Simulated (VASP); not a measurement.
Write the native input for VASP 6.6.1 that does the following.

```
Task                   : single point
Functional             : PBE
Potentials or basis    : VASP PAW PBE potentials, release 64 (Sn_d, Te)
Cutoff                 : 500 eV
k mesh                 : 4 × 4 × 4
Occupations            : gaussian, width 0.1 eV
Spin                   : no spin polarisation
Dipole correction      : no
Further INCAR settings : ALGO = Normal; EDIFF = 1e-06; NBANDS = 28
```

The structure of SnTe lies in POSCAR:

```
SnTe
1.0
    4.5324296884      0.0000000000      0.0000000000
    0.0000000000      4.5324296884      0.0000000000
    0.0000000000      0.0000000000      6.4098235358
Sn Te
2 2
Direct
    0.0000000000      0.0000000000      0.0000000000
    0.5000000000      0.5000000000      0.5000000000
    0.5000000000      0.5000000000      0.0000000000
    0.0000000000      0.0000000000      0.5000000000
```

These files were run (other wordings do the same):

INCAR

```
ALGO = Normal
EDIFF = 1E-6
ENCUT = 500
GGA = PE
GGA_COMPAT = False
ISIF = 2
ISMEAR = 0
LASPH = True
LCHARG = False
LREAL = False
LWAVE = False
NBANDS = 28
NELM = 120
PREC = Accurate
SIGMA = 0.1
```

KPOINTS

```
k-points
0
Gamma
  4 4 4
```

Potentials or basis: VASP PAW PBE potentials, release 64 (Sn_d, Te).

Launch:

```bash
$ cat potpaw_PBE.64/Sn_d/POTCAR potpaw_PBE.64/Te/POTCAR > POTCAR
$ mpirun -np 1 vasp_std > vasp.out
```

It gave:

```yaml
Pressure: -0.2 GPa
Band_gap_on_the_k_mesh: 0.05 eV
```

Caveat: semilocal functionals underestimate gaps, and a narrow one can read as zero; spin-orbit coupling is left out, which moves the levels of the heavy elements.

Run time: 58 s on 1 thread of Intel Xeon 8481C, on a shared host, peak memory 0.27 GiB.
